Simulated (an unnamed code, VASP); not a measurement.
**Re in VASP and in the unnamed code**

```
Re
1.0
     0.01728    1.97500    1.97500
     1.97500    0.01728    1.97500
     1.99228    1.99228    0.00000
Re
1
Direct
  0.00000 0.00000 0.00000
```

Change from the starting cell: strain +0.0175 x Voigt [0, 0, 0, 0, 0, 1], atoms carried along.

Alike in both runs: task single point; functional PBEsol; k mesh 20 × 20 × 20; occupations gaussian, width 0.15 eV; no spin polarisation.

```csv
,VASP,unnamed code
version,VASP 6.6.1,unnamed code
potentials or method,"VASP PAW PBE potentials, release 64 (Re)","scalar-relativistic, plane waves, PAW"
plane-wave cutoff (eV),520,420
valence electrons in the cell,7,15
```

```tsv
	VASP	unnamed code	unnamed code less VASP
gap on the k mesh at the Fermi level (eV)	none	none	-
pressure (GPa)	-18.9	-18.4	+0.50
traceless stress, the component that is largest in VASP (GPa)	-3.45	-3.49	-0.038
```

VASP's potentials were made for PBE, not for PBEsol. A gap of «none» marks a metal or a gap that the smearing closes. VASP's potentials hold 7 valence electrons a cell and the unnamed code's 15, so a difference there can come from the potentials and not from the codes.

Spin-orbit coupling is off throughout.

How long it took:

- unnamed code: 12 s of wall time on 1 thread of an Arm Neoverse V1, started by `dft run input.yaml --threads 1 --pin off --max-ram 2560MiB --backend cpu --events-out ev --progress --plain --runs-dir out`.

Each time is that of a single run on a shared host, so it is rough. A time includes anything else that the run computed. The unnamed code was a development build.
